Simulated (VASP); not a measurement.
Ag3BiAs, 5 atoms in the cell. It takes space group P6/mmm (No. 191, hexagonal). Conventional cell: a = 5.528 Å, b = 5.528 Å, c = 5.698 Å, α = 90.00°, β = 90.00°, γ = 120.00°. Within 3.6 Å of Ag (site symmetry mmm) lie 4 Ag at 2.76 Å and 2 As at 2.76 Å. Within 3.8 Å of Bi (site symmetry 6/mmm) lie 2 As at 2.85 Å. As (site symmetry 6/mmm) has 6 Ag at 2.76 Å and 2 Bi at 2.85 Å within 3.6 Å. The cell was generated, and may not be a known phase.

| Item | Value |
| --- | --- |
| Program | VASP 6.6.1 |
| Task | single point |
| Functional | PBE |
| Potentials or basis | VASP PAW PBE potentials, release 64 (Ag, Bi_d, As) |
| Cutoff | 500 eV |
| k mesh | 4 × 4 × 3 |
| Occupations | gaussian, width 0.2 eV |
| Spin | no spin polarisation |
| Dipole correction | no |
| Further INCAR settings | ALGO = Normal; EDIFF = 1e-06; NBANDS = 34 |

Potentials or basis: VASP PAW PBE potentials, release 64 (Ag, Bi_d, As).

Launch:

```console
$ cat potpaw_PBE.64/Ag/POTCAR potpaw_PBE.64/Bi_d/POTCAR potpaw_PBE.64/As/POTCAR > POTCAR
$ mpirun -np 1 vasp_std > vasp.out
```

Hardware: 1 thread of Intel Xeon 8481C, with other jobs on the host.

Question: Estimate the wall time of this run.

Answer: Run time: 39 s on 1 thread of Intel Xeon 8481C (shared host), peak memory 0.26 GiB. Counts: scf iterations 13, k points 8.
